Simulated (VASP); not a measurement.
Wanted: the native input for a VASP 6.6.1 run.

| Item | Value |
| --- | --- |
| Task | single point |
| Functional | PBE |
| Potentials or basis | VASP PAW PBE potentials, release 64 (Ge_d, Pt) |
| Cutoff | 520 eV |
| k mesh | 6 × 10 × 6 |
| Occupations | fermi-dirac, width 0.15 eV |
| Spin | no spin polarisation |
| Dipole correction | no |
| Further INCAR settings | ALGO = Normal; EDIFF = 1e-07; NBANDS = 58 |

The structure of GePt lies in POSCAR:

```
GePt
1.0
    5.8172754360      0.0000000000      0.0000000000
    0.0000000000      3.7542265231      0.0000000000
    0.0000000000      0.0000000000      6.1911004855
Ge Pt
4 4
Direct
    0.8131891766      0.7500000000      0.5879170027
    0.1868108234      0.2500000000      0.4120829973
    0.3131891766      0.7500000000      0.9120829973
    0.6868108234      0.2500000000      0.0879170027
    0.0018330640      0.7500000000      0.1931133633
    0.9981669360      0.2500000000      0.8068866367
    0.5018330640      0.7500000000      0.3068866367
    0.4981669360      0.2500000000      0.6931133633
```

The input as run:

INCAR

```
SYSTEM = GePt
  PREC = Accurate
  ENCUT = 520
  EDIFF = 1E-7
  ISMEAR = -1
  SIGMA = 0.15
  LREAL = .False.
  LASPH = .True.
  NELM = 60
  ALGO = Normal
  ISIF = 2
  LWAVE = .False.
  LCHARG = .False.
  GGA = PE
  NBANDS = 58
  KPAR = 4
```

KPOINTS

```
regular mesh
0
Gamma
  6 10 6
  0 0 0
```

Potentials or basis: VASP PAW PBE potentials, release 64 (Ge_d, Pt).

Launch:

```sh
$ cat potpaw_PBE.64/Ge_d/POTCAR potpaw_PBE.64/Pt/POTCAR > POTCAR
$ mpirun -np 4 vasp_std > vasp.out
```

Results of the run:

```yaml
Pressure: 0.0 GPa
Band_gap_on_the_k_mesh: zero (bands 48 and 49 overlap by 1.38 eV)
```

Caveat: spin-orbit coupling is left out, which moves the levels of the heavy elements.

Run time: 2.6 min on 4 MPI ranks on Intel(R) Xeon(R) Platinum 8259CL CPU @ 2.50GHz (Skylake/Cascade Lake), on a shared host, peak memory 0.64 GiB a rank.
